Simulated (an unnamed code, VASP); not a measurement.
One calculation of LiScZnC6N6, two programs

```
Li Sc Zn C N
1.0
     0.00000    5.62435    5.62435
     5.62435    0.00000    5.62435
     5.62435    5.62435    0.00000
Li Sc Zn C N
1 1 1 6 6
Cartesian
  2.8122 2.8122 2.8122
  0.0000 0.0000 0.0000
  5.6244 5.6244 5.6244
  2.3117 5.6244 5.6244
  5.6244 8.9370 5.6244
  5.6244 5.6244 8.9370
  8.9370 5.6244 5.6244
  5.6244 2.3117 5.6244
  5.6244 5.6244 2.3117
  3.4786 5.6244 5.6244
  5.6244 7.7701 5.6244
  5.6244 5.6244 7.7701
  7.7701 5.6244 5.6244
  5.6244 3.4786 5.6244
  5.6244 5.6244 3.4786
```

Alike in both runs: functional PBE; k mesh 4 × 4 × 4; occupations gaussian, width 0.02 eV; no spin polarisation.

The unnamed code relaxed the structure, and its values are those at the end. VASP's run is a single point on that final structure, the one shown.

```csv
,VASP,unnamed code
version,VASP 6.6.1,unnamed code
potentials or method,"VASP PAW PBE potentials, release 64 (Li_sv, Sc_sv, Zn, C, N)","scalar-relativistic, plane waves, PAW"
plane-wave cutoff (eV),520,420
valence electrons in the cell,80,80
```

|  | VASP | unnamed code | unnamed code less VASP |
| --- | --- | --- | --- |
| gap on the k mesh at the Fermi level (eV) | 3.43 | 3.46 | +0.029 |
| least direct gap on the mesh (eV) | 3.51 | 3.54 | +0.029 |
| rms of the force components (eV/Å) | 0.208 | 0.002 | -0.2063 |

One of these differences is far larger than is usual between the two programs; its cause wasn't traced. The unnamed code's warnings: xc potential rough in thin density.

Noted on VASP's run: the cutoff is under 1.25 times that of the potentials, so the pressure is a little rough; the standard files for N, O and F lose accuracy on very short bonds.

Cost of the runs:

- unnamed code: 19 s of wall time on 1 thread of an AMD EPYC 9R45 (Zen 5), started by `dft run input.yaml --threads 1 --pin off --max-ram 2560MiB --backend cpu --events-out ev --progress --plain --runs-dir out`.

Each time is that of a single run on a shared host, so it is rough. The unnamed code's time covers its whole relaxation, of 4 steps. The unnamed code was a development build. These times show the scale of the cost.
